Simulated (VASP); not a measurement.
# TaN (P6/mmm) in VASP: a series of runs, part 2 of 3

VASP 6.6.1.

## Step 3: Single point, PBE (11.17 Å³/atom)

This run uses another cell than the first one, of 11.17 Å³/atom.

INCAR reads:

```
  ALGO = Normal
  EDIFF = 1E-7
  ENCUT = 520
  GGA = PE
  ISIF = 2
  ISMEAR = -1
  LASPH = True
  LCHARG = False
  LREAL = False
  LWAVE = False
  NBANDS = 33
  NELM = 100
  PREC = Accurate
  SIGMA = 0.03
```

KPOINTS reads:

```
k-points
0
Gamma
  5 5 8
```

POSCAR reads:

```
TaN
1.0
    5.1676579916      0.0000000000      0.0000000000
   -2.5838289958      4.4753230988      0.0000000000
    0.0000000000      0.0000000000      2.8982741748
Ta N
3 3
Direct
    0.0000000000      0.0000000000      0.0000000000
    0.3333333333      0.6666666667      0.5000000000
    0.6666666667      0.3333333333      0.5000000000
    0.5000000000      0.0000000000      0.0000000000
    0.5000000000      0.5000000000      0.0000000000
    0.0000000000      0.5000000000      0.0000000000
```

Potentials or basis: VASP PAW PBE potentials, release 64 (Ta_pv, N).

Run with:

```bash
> cat potpaw_PBE.64/Ta_pv/POTCAR potpaw_PBE.64/N/POTCAR > POTCAR
> mpirun -np 1 vasp_std > vasp.out
```

OUTCAR:

```text
EDIFF = 1E-7
   ENCUT = 520
   GGA = PE
   ISIF = 2
   ISMEAR = -1
   LASPH = True
   LREAL = False
   NELM = 100
   PREC = Accurate

 ion  position               nearest neighbor table
   1  0.000  0.000  0.000-   4 2.58   4 2.58   6 2.58   6 2.58   5 2.58   5 2.58   3 3.32   3 3.32
                             2 3.32   2 3.32   2 3.32   3 3.32   2 3.32   3 3.32   2 3.32   3 3.32
   2  0.333  0.667  0.500-   6 2.08   6 2.08   4 2.08   4 2.08   5 2.08   5 2.08   3 2.98   3 2.98
                             3 2.98   1 3.32   1 3.32   1 3.32   1 3.32   1 3.32   1 3.32
   3  0.667  0.333  0.500-   6 2.08   6 2.08   4 2.08   4 2.08   5 2.08   5 2.08   2 2.98   2 2.98
                             2 2.98   1 3.32   1 3.32   1 3.32   1 3.32   1 3.32   1 3.32
   4  0.500  0.000  0.000-   2 2.08   3 2.08   2 2.08   3 2.08   1 2.58   1 2.58
   5  0.500  0.500  0.000-   2 2.08   3 2.08   2 2.08   3 2.08   1 2.58   1 2.58
   6  0.000  0.500  0.000-   2 2.08   3 2.08   2 2.08   3 2.08   1 2.58   1 2.58

  LATTYP: Found a hexagonal cell.
 ALAT       =     5.1676579916
 C/A-ratio  =     0.5608486822

  Lattice vectors:

 A1 = (   5.1676579916,   0.0000000000,   0.0000000000)
 A2 = (  -2.5838289958,   4.4753230988,   0.0000000000)
 A3 = (   0.0000000000,   0.0000000000,   2.8982741748)

Analysis of symmetry for initial positions (statically):
=====================================================================
 Subroutine PRICEL returns:
 Original cell was already a primitive cell.

 Routine SETGRP: Setting up the symmetry group for a
 hexagonal supercell.

 Subroutine GETGRP returns: Found 24 space group operations
 (whereof 24 operations were pure point group operations)
 out of a pool of 24 trial point group operations.

The static configuration has the point symmetry D_6h.

Analysis of symmetry for dynamics (positions and initial velocities):
=====================================================================
 Subroutine PRICEL returns:
 Original cell was already a primitive cell.

 Routine SETGRP: Setting up the symmetry group for a
 hexagonal supercell.

 Subroutine GETGRP returns: Found 24 space group operations
 (whereof 24 operations were pure point group operations)
 out of a pool of 24 trial point group operations.

The dynamic configuration has the point symmetry D_6h.

 Subroutine INISYM returns: Found 24 space group operations
 (whereof 24 operations are pure point group operations),
 and found     1 'primitive' translations

----------------------------------------------------------------------------------------

                                     Primitive cell

  volume of cell :      67.0282

  direct lattice vectors                    reciprocal lattice vectors
     5.167657992  0.000000000  0.000000000     0.193511258  0.111723777  0.000000000
    -2.583828996  4.475323099  0.000000000     0.000000000  0.223447554  0.000000000
     0.000000000  0.000000000  2.898274175     0.000000000  0.000000000  0.345032919

  length of vectors
     5.167657992  5.167657992  2.898274175     0.223447554  0.223447554  0.345032919

  position of ions in fractional coordinates (direct lattice)
     0.000000000  0.000000000  0.000000000
     0.333333333  0.666666667  0.500000000
     0.666666667  0.333333333  0.500000000
     0.500000000  0.000000000  0.000000000
     0.500000000  0.500000000  0.000000000
[... 41 lines left out ...]
  0.400000  0.000000  0.000000      6.000000
  0.200000  0.200000  0.000000      6.000000
  0.400000  0.200000  0.000000      6.000000
  0.000000  0.000000  0.125000      2.000000
[... 16 lines left out ...]
  0.400000  0.000000  0.500000      6.000000
  0.200000  0.200000  0.500000      6.000000
   k-points           NKPTS =     25   k-points in BZ     NKDIM =     25   number of bands    NBANDS=     33
   number of dos      NEDOS =    301   number of ions     NIONS =      6
   total plane-waves  NPLWV =  38400
   dimension x,y,z NGX =    40 NGY =   40 NGZ =   24
   dimension x,y,z NGXF=    80 NGYF=   80 NGZF=   48
   ions per type =               3   3
   NGX,Y,Z   is equivalent  to a cutoff of  12.87, 12.87, 13.77 a.u.
   NGXF,Y,Z  is equivalent  to a cutoff of  25.74, 25.74, 27.53 a.u.
 SYSTEM =  unknown system
   PREC   = accura    normal or accurate (medium, high low for compatibility)
   ISTART =      0    job   : 0-new  1-cont  2-samecut
   ICHARG =      2    charge: 1-file 2-atom 10-const
   ISPIN  =      1    spin polarized calculation?
   LNONCOLLINEAR =      F non collinear calculations
   LSORBIT =      F    spin-orbit coupling
   LASPH  =      T    aspherical Exc in radial PAW
   ENCUT  =  520.0 eV  38.22 Ry    6.18 a.u.   9.61  9.61  5.39*2*pi/ulx,y,z
   NELM   =    100;   NELMIN=  2; NELMDL= -5     # of ELM steps
   EDIFF  = 0.1E-06   stopping-criterion for ELM
   LREAL  =      F    real-space projection
   EDIFFG = 0.1E-05   stopping-criterion for IOM
   NSW    =      0    number of steps for IOM
   IBRION =     -1    ionic relax: 0-MD 1-quasi-New 2-CG
   NFREE  =      0    steps in history (QN), initial steepest desc. (CG)
   ISIF   =      2    stress and relaxation
   ISYM   =      2    0-nonsym 1-usesym 2-fastsym
   POTIM  = 0.5000    time-step for ionic-motion
   TEBEG  =    0.0;   TEEND  =   0.0 temperature during run
   PSTRESS=    0.0 pullay stress
   NELECT =      48.0000    total number of electrons
   NUPDOWN=      -1.0000    fix difference up-down
   EMIN   =  10.00;   EMAX   =-10.00  energy-range for DOS
   EFERMI =   0.00;   METHOD = LEGACY
   ISMEAR =    -1;   SIGMA  =   0.03  broadening in eV -4-tet -1-fermi 0-gaus
   EFERMI_NEDOS =   21; number of points for ismear=-14 and -15
   IALGO  =     38    algorithm
   IMIX   =      4    mixing-type and parameters
     AMIX     =   0.40;   BMIX     =  1.00
     AMIX_MAG =   1.60;   BMIX_MAG =  1.00
  volume/ion in A,a.u.               =      11.17        75.39
  Fermi-wavevector in a.u.,A,eV,Ry     =   1.464657  2.767801 29.187506  2.145221
  Thomas-Fermi vector in A             =   2.580607
   LORBIT       =      0    0 simple, 1 ext, 2 COOP (PROOUT), +10 PAW based schemes
   GGA     = PE    functional components
   LHFCALC =     F    Hartree Fock is set to
   AEXX    =    0.0000 exact exchange contribution
   IVDW    =     0    specifies the selected vdW correction
   LEPSILON=     F    determine dielectric tensor
   LRPA    =     F    only Hartree local field effects (RPA)
 non-spin polarized calculation
  energy-cutoff  :      520.00
  volume of cell :       67.03
 maximum number of plane-waves:      1826
 NGX is ok and might be reduce to    40

 number of electron      47.9999996 magnetization

 Free energy of the ion-electron system (eV)
  ---------------------------------------------------
  ext. energy  EPLUGINS =         0.00000000
  ---------------------------------------------------
  free energy    TOTEN  =       -64.66813187 eV

  energy without entropy =      -64.66509384  energy(sigma->0) =      -64.66661286

 E-fermi :   8.3501     XC(G=0): -13.1112

 val. band max:        8.3296935986   @ k =   0.0000   0.0000   0.3750
 cond. band min:       8.4022441725   @ k =   0.2000   0.0000   0.2500
 fundamental gap:      0.0725505739
 Fermi energy:         8.3501434635

 k-point     1 :       0.0000    0.0000    0.0000
  band No.  band energies     occupation
      1     -27.8821      2.00000
      2     -27.8821      2.00000
      3     -27.4783      2.00000
      4     -27.4783      2.00000
      5     -27.2442      2.00000
      6     -27.1363      2.00000
[... 853 lines left out ...]
     32      12.3496      0.00000
     33      13.8193      0.00000

 [... further k-points ...]

------------------------ aborting loop because EDIFF is reached ----------------------------------------

  FORCE on cell =-STRESS in cart. coord.  units (eV):
  Direction    XX          YY          ZZ          XY          YZ          ZX
  --------------------------------------------------------------------------------------
  -------------------------------------------------------------------------------------
  Total        5.8223839      5.8223839      6.9040027      0.0000000     -0.0000000     -0.0000000
  in kB      139.1726162    139.1726162    165.0265832      0.0000000     -0.0000000     -0.0000000
  external PRESSURE =     147.7906052 kB  Pullay stress =       0.0000000 kB

 VOLUME and BASIS-vectors are now :
 -----------------------------------------------------------------------------
  energy-cutoff  :      520.00
  volume of cell :       67.03
      direct lattice vectors                 reciprocal lattice vectors
     5.167657992  0.000000000  0.000000000     0.193511258  0.111723777  0.000000000
    -2.583828996  4.475323099  0.000000000     0.000000000  0.223447554  0.000000000
     0.000000000  0.000000000  2.898274175     0.000000000  0.000000000  0.345032919

 POSITION                                       TOTAL-FORCE (eV/Angst)
 -----------------------------------------------------------------------------------
      0.00000      0.00000      0.00000         0.000000     -0.000000      0.000000
     -0.00000      2.98355      1.44914         0.000000     -0.000000     -0.000000
      2.58383      1.49177      1.44914        -0.000000      0.000000      0.000000
      2.58383      0.00000      0.00000         0.000000     -0.000000      0.000000
      1.29191      2.23766      0.00000        -0.000000     -0.000000      0.000000
     -1.29191      2.23766      0.00000         0.000000     -0.000000      0.000000
 -----------------------------------------------------------------------------------
    total drift:                               -0.000000      0.000000     -0.000000

  FREE ENERGIE OF THE ION-ELECTRON SYSTEM (eV)
  ---------------------------------------------------
  free  energy   TOTEN  =       -64.6681318669 eV

  energy  without entropy=      -64.6650938446  energy(sigma->0) =      -64.66661286
```

stdout:

```text
POSCAR found type information on POSCAR TaN
 POSCAR found :  2 types and       6 ions
 scaLAPACK will be used
 LDA part: xc-table for (Slater+PW92), standard interpolation
 POSCAR, INCAR and KPOINTS ok, starting setup
 FFT: planning ... GRIDC
 FFT: planning ... GRID_SOFT
 FFT: planning ... GRID
 WAVECAR not read
 entering main loop
```

It took 62 s on 1 thread of Intel Xeon Platinum 8259CL at 2.50GHz (Skylake/Cascade Lake), shared host; peak memory 0.21 GiB.

Results:

| Property | Result |
| --- | --- |
| Free energy | -64.6681 eV |
| Pressure | 14.8 GPa |
| Band gap on the k mesh | zero (bands 24 and 25 overlap by 2.17 eV) |

Levels at points of the mesh, in eV from the Fermi level:
```csv
k point,band 22,band 23,band 24,band 25,band 26,band 27
"(0.00, 0.00, 0.00)",-2.57,-2.11,-1.28,-1.28,0.81,0.81
"(0.00, 0.00, 0.50)",-3.17,-1.98,0.88,0.88,1.46,1.82
```

Caveat: the cell stands under pressure; spin-orbit coupling is left out, which moves the levels of the heavy elements.

## Step 4: Single point, PBE (11.51 Å³/atom)

This run uses another cell than the first one, of 11.51 Å³/atom.

INCAR reads:

```
  PREC = Accurate
  ENCUT = 520
  EDIFF = 1E-6
  ISMEAR = -1
  SIGMA = 0.03
  LREAL = F
  LASPH = T
  NELM = 60
  ALGO = Normal
  ISIF = 2
  LWAVE = F
  LCHARG = F
  GGA = PE
  NBANDS = 33
```

KPOINTS reads:

```
regular mesh
0
Gamma
  5 5 8
```

Changes to POSCAR since step 3:

```diff
@@ -2,5 +2,5 @@
 1.0
-    5.1676579916      0.0000000000      0.0000000000
-   -2.5838289958      4.4753230988      0.0000000000
-    0.0000000000      0.0000000000      2.8982741748
+    5.2193379999      0.0000000000      0.0000000000
+   -2.6096690000      4.5200792989      0.0000000000
+    0.0000000000      0.0000000000      2.9272588394
 Ta N
```

Run with:

```bash
> cat potpaw_PBE.64/Ta_pv/POTCAR potpaw_PBE.64/N/POTCAR > POTCAR
> mpirun -np 1 vasp_std > vasp.out
```

It took 50 s on 1 thread of Intel Xeon Platinum 8259CL at 2.50GHz (Skylake/Cascade Lake), shared host; peak memory 0.21 GiB.

It converged, with:

| Property | Result |
| --- | --- |
| Free energy | -64.7909 eV |
| Pressure | 4.6 GPa |
| Band gap on the k mesh | zero (bands 24 and 25 overlap by 2.07 eV) |

Stress tensor (GPa, compression positive):
```
4.92 0.00 0.00
0.00 4.92 0.00
0.00 0.00 3.87
```

Levels at points of the mesh, in eV from the Fermi level:
```
           k point  band 21  band 22  band 23  band 24  band 25  band 26  band 27  band 28
(0.00, 0.00, 0.00)    -2.99    -2.46    -2.03    -1.22    -1.22     0.79     0.79     1.19
(0.00, 0.00, 0.50)    -3.07    -3.07    -1.90     0.85     0.85     1.40     1.71     2.45
```

Caveat: the cell stands under pressure; spin-orbit coupling is left out, which moves the levels of the heavy elements.

[end of part 2 of 3]

The gap in the log of VASP goes by the Fermi energy; the results here count the filled bands.